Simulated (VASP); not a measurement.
A run of VASP 6.6.1 is set up as follows.

File INCAR:

```
SYSTEM = Ca2S3
PREC = Accurate
ENCUT = 520
EDIFF = 1E-6
ISMEAR = 0
SIGMA = 0.1
LREAL = .False.
LASPH = .True.
NELM = 60
ALGO = Fast
ISIF = 2
LWAVE = .False.
LCHARG = .False.
GGA = PE
NBANDS = 27
```

The input KPOINTS:

```
Automatic mesh
0
Gamma
  6 6 6
  0 0 0
```

File POSCAR:

```
Ca2S3
1.0
    2.1519638053      1.2424368823      7.6263894944
   -2.1519638053      1.2424368823      7.6263894944
    0.0000000000     -2.4848737646      7.6263894944
Ca S
2 3
Direct
    0.4023934042      0.4023934042      0.4023934042
    0.5976065958      0.5976065958      0.5976065958
    0.0000000000      0.0000000000      0.0000000000
    0.2127365672      0.2127365672      0.2127365672
    0.7872634328      0.7872634328      0.7872634328
```

Potentials or basis: VASP PAW PBE potentials, release 64 (Ca_sv, S).

Launch:

```console
$ cat potpaw_PBE.64/Ca_sv/POTCAR potpaw_PBE.64/S/POTCAR > POTCAR
$ mpirun -np 1 vasp_std > vasp.out
```

Problem. Predict the largest force.

Solution. 0.008 eV/Å.

Problem. Predict the pressure.

Solution. -0.1 GPa.

Stress tensor (GPa, compression positive):
```
 0.03  0.00  0.00
 0.00  0.03  0.00
 0.00  0.00 -0.21
```

The PBE single point behind this (5 atoms in its input) took 10 min on one MPI rank of virtual AMD Turin. The host was shared, so the time is rough.
